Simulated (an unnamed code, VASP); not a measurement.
# EuSb: VASP beside the unnamed code

Contents of INCAR:

```
PREC = Accurate ; ENCUT = 520
EDIFF = 1E-6 ; ISMEAR = 0
SIGMA = 0.05 ; LREAL = F
LASPH = T ; NELM = 150
ALGO = Normal ; ISIF = 2
LWAVE = F ; LCHARG = F
ISPIN = 2 ; MAGMOM = 6 -6 0 0
LORBIT = 11 ; LMAXMIX = 6
GGA = CA ; NBANDS = 34
```

Contents of KPOINTS:

```
Automatic mesh
0
Gamma
  8 8 4
```

File POSCAR:

```
EuSb
1.0
    0.0000000000      3.0762948044      3.0762948044
    9.1024781354      3.0762948044      3.0762948044
    9.1024781354      6.1525896088      0.0000000000
Eu Sb
2 2
Direct
    0.0000000000      0.0000000000      0.0000000000
    0.0000000000      0.0000000000      0.5000000000
    0.2500000000      0.2500000000      0.0000000000
    0.2500000000      0.2500000000      0.5000000000
```

Input for the unnamed code:

```yaml
crystal:
  lattice:
    - [0.0, 3.0762948044, 3.0762948044]
    - [9.1024781354, 3.0762948044, 3.0762948044]
    - [9.1024781354, 6.1525896088, 0.0]
  atoms:
    - { symbol: Eu, position: [0.0, 0.0, 0.0], spin: 6.0 }
    - { symbol: Sb, position: [0.25, 0.25, 0.0] }
    - { symbol: Eu, position: [0.0, 0.0, 0.5], spin: -6.0 }
    - { symbol: Sb, position: [0.25, 0.25, 0.5] }
basis:
  ecutwfc: 500
  ecutrho_ratio: 4
kpoints:
  mp_grid: { grid: [8, 8, 4] }
hamiltonian:
  xc: lda
scf:
  occupations: { method: gaussian, width: 0.05 }
  mixing: { algorithm: msr1, beta: 0.3, ndim: 8 }
output:
  forces: true
  stress: true
magnetization:
  spin_polarized: true
```

Alike in both runs: task single point; functional LDA; k mesh 8 × 8 × 4; occupations gaussian, width 0.05 eV; collinear spin.

```csv
,VASP,unnamed code
version,VASP 6.6.1,unnamed code
potentials or method,"VASP PAW PBE potentials, release 64 (Eu, Sb)","scalar-relativistic, plane waves, PAW"
plane-wave cutoff (eV),520,500
valence electrons in the cell,44,64
```

```csv
,VASP,unnamed code,unnamed code less VASP
pressure (GPa),-2.3,-2.3,+0.02
net moment per atom (μB),0.00,0.00,0.000
size of the moment on the site where the two differ most (μB),6.57,6.75,+0.179
```

VASP's potentials were made for PBE, not for LDA. LDA's correlation is that of Perdew and Zunger in VASP and of Perdew and Wang (1992) in the unnamed code. Site moments also hang on the region over which each program counts them. VASP's potentials hold 44 valence electrons a cell and the unnamed code's 64, so a difference there can come from the potentials and not from the codes. The unnamed code's warnings: given moment on shells.

The k mesh is coarse, so the values compare programs but aren't converged. Neither program's run includes spin-orbit coupling.

Time and hardware:

- unnamed code: 14 s of wall time on 2 threads of an Intel Xeon 6975P-C (Granite Rapids), started by `dft run input.yaml --threads 2 --pin off --max-ram 2662MiB --backend cpu --events-out ev --progress --plain --runs-dir out`.

Each run was timed once on a shared host, so it is rough. A time includes anything else that the run computed. The unnamed code was a development build.
